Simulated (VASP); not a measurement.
Here is a VASP 6.6.1 calculation.

Contents of INCAR:

```
  ALGO = Fast
  EDIFF = 1E-6
  ENCUT = 520
  GGA = PE
  ISIF = 2
  ISMEAR = 0
  LASPH = T
  LCHARG = F
  LREAL = F
  LWAVE = F
  NBANDS = 36
  NELM = 100
  PREC = Accurate
  SIGMA = 0.1
```

File KPOINTS:

```
k-points
0
Gamma
  12 12 12
```

The input POSCAR:

```
TlMo3
1.0
    4.0875223849      0.0000000000      0.0000000000
    0.0000000000      4.0875223849      0.0000000000
    0.0000000000      0.0000000000      4.0875223849
Tl Mo
1 3
Direct
    0.0000000000      0.0000000000      0.0000000000
    0.0000000000      0.5000000000      0.5000000000
    0.5000000000      0.0000000000      0.5000000000
    0.5000000000      0.5000000000      0.0000000000
```

Potentials or basis: VASP PAW PBE potentials, release 64 (Tl_d, Mo_sv).

Run with:

```console
$ cat potpaw_PBE.64/Tl_d/POTCAR potpaw_PBE.64/Mo_sv/POTCAR > POTCAR
$ mpirun -np 1 vasp_std > vasp.out
```

Task: Estimate the pressure.

Result: 0.3 GPa.

Task: What does it give for the band gap on the k mesh?

Result: Zero (an odd number of electrons rules out a gap without spin polarisation).

Caveat: spin-orbit coupling is left out, which moves the levels of the heavy elements.

Cost: the PBE single point behind this (4 atoms in its input) took 91 s of wall time on one MPI rank of Intel Xeon 6975P-C (Granite Rapids). The host was shared, so the time is rough.
